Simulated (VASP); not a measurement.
Set up this calculation in VASP 6.6.1, as the native input.

| Item | Value |
| --- | --- |
| Task | single point |
| Functional | PBE |
| Potentials or basis | VASP PAW PBE potentials, release 64 (Nb_sv, Pd, Se) |
| Cutoff | 500 eV |
| k mesh | 2 × 2 × 3 |
| Occupations | gaussian, width 0.15 eV |
| Spin | no spin polarisation |
| Dipole correction | no |
| Further INCAR settings | ALGO = Normal; EDIFF = 1e-06; NBANDS = 39 |

The structure of Nb2PdSe4 lies in POSCAR:

```
Nb2PdSe4
1.0
    6.8986944568     -0.0000000031      0.0000000000
   -3.4493472257      5.9744446541      0.0000000000
    0.0000000000      0.0000000000      4.5698247008
Nb Pd Se
2 1 4
Direct
    0.3333333333      0.6666666667      0.7914758440
    0.6666666667      0.3333333333      0.2085241560
    0.0000000000      0.0000000000      0.5000000000
    0.5000000000      0.0000000000      0.5000000000
    0.0000000000      0.5000000000      0.5000000000
    0.5000000000      0.5000000000      0.5000000000
    0.0000000000      0.0000000000      0.0000000000
```

The cell was generated, and may not be a known phase.

The input as run:

INCAR

```
ALGO = Normal ; EDIFF = 1E-6
ENCUT = 500 ; GGA = PE
GGA_COMPAT = False ; ISIF = 2
ISMEAR = 0 ; LASPH = True
LCHARG = False ; LREAL = False
LWAVE = False ; NBANDS = 39
NELM = 120 ; PREC = Accurate
SIGMA = 0.15
```

KPOINTS

```
k-points
0
Gamma
  2 2 3
```

Potentials or basis: VASP PAW PBE potentials, release 64 (Nb_sv, Pd, Se).

Launch:

```bash
$ cat potpaw_PBE.64/Nb_sv/POTCAR potpaw_PBE.64/Pd/POTCAR potpaw_PBE.64/Se/POTCAR > POTCAR
$ mpirun -np 1 vasp_std > vasp.out
```

Results of the run:

| Item | Value |
| --- | --- |
| Pressure | -0.2 GPa |
| Largest force | 0.080 eV/Å |
| Band gap on the k mesh | zero (bands 30 and 31 overlap by 0.74 eV) |

Caveat: the k points lie up to 0.53 Å⁻¹ apart, too coarse for converged energies and pressures of a metal.

Run time: 49 s on 1 thread of Intel Xeon 8481C, with other jobs on the host, peak memory 0.29 GiB.
